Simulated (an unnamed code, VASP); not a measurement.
Two plane-wave programs on HfN

Contents of INCAR:

```
  ALGO = Normal
  EDIFF = 1E-6
  ENCUT = 520
  GGA = PE
  ISIF = 2
  ISMEAR = 0
  LASPH = True
  LCHARG = False
  LREAL = False
  LWAVE = False
  NBANDS = 14
  NELM = 80
  PREC = Accurate
  SIGMA = 0.1
```

The input KPOINTS:

```
k-points
0
Gamma
  20 20 20
```

The input POSCAR:

```
HfN
1.0
    0.0000000000      2.3226670296      2.1368536672
    2.3226670296      0.0000000000      2.1368536672
    2.3226670296      2.3226670296      0.0000000000
Hf N
1 1
Direct
    0.0000000000      0.0000000000      0.0000000000
    0.5000000000      0.5000000000      0.5000000000
```

Input for the unnamed code:

```yaml
crystal:
  lattice:
    - [0.0, 2.3226670296, 2.1368536672]
    - [2.3226670296, 0.0, 2.1368536672]
    - [2.3226670296, 2.3226670296, 0.0]
  atoms:
    - { symbol: Hf, position: [0.0, 0.0, 0.0] }
    - { symbol: "N", position: [0.5, 0.5, 0.5] }
basis:
  ecutwfc: 420
kpoints:
  mp_grid: { grid: [20, 20, 20] }
hamiltonian:
  xc: pbe
scf:
  occupations: { method: gaussian, width: 0.1 }
output:
  forces: true
  stress: true
  eigenvalues: true
```

Alike in both runs: task single point; functional PBE; k mesh 20 × 20 × 20; occupations gaussian, width 0.1 eV; no spin polarisation.

|  | VASP | unnamed code |
| --- | --- | --- |
| version | VASP 6.6.1 | unnamed code |
| potentials or method | VASP PAW PBE potentials, release 64 (Hf_pv, N) | scalar-relativistic, plane waves, PAW |
| plane-wave cutoff (eV) | 520 | 420 |
| valence electrons in the cell | 15 | 31 |

|  | VASP | unnamed code | unnamed code less VASP |
| --- | --- | --- | --- |
| gap on the k mesh at the Fermi level (eV) | none | none | - |
| pressure (GPa) | 7.7 | 10.0 | +2.29 |
| traceless stress, the component that is largest in VASP (GPa) | 32.08 | 32.26 | +0.180 |

A gap of «none» marks a metal or a gap that the smearing closes. The functional is the same, so the differences come from potentials, cutoffs and numerics. VASP's potentials hold 15 valence electrons a cell and the unnamed code's 31, so a difference there can come from the potentials and not from the codes.

Neither program's run includes spin-orbit coupling.

Run times:

- unnamed code: 23 s of wall time on 1 thread of an AMD EPYC (Zen 3), started by `dft run input.yaml --threads 1 --pin off --max-ram 2560MiB --backend cpu --events-out ev --progress --plain --runs-dir out`.

Each run was timed once on a shared host, so it is rough. A run may also have computed things that aren't shown. The unnamed code was a development build.
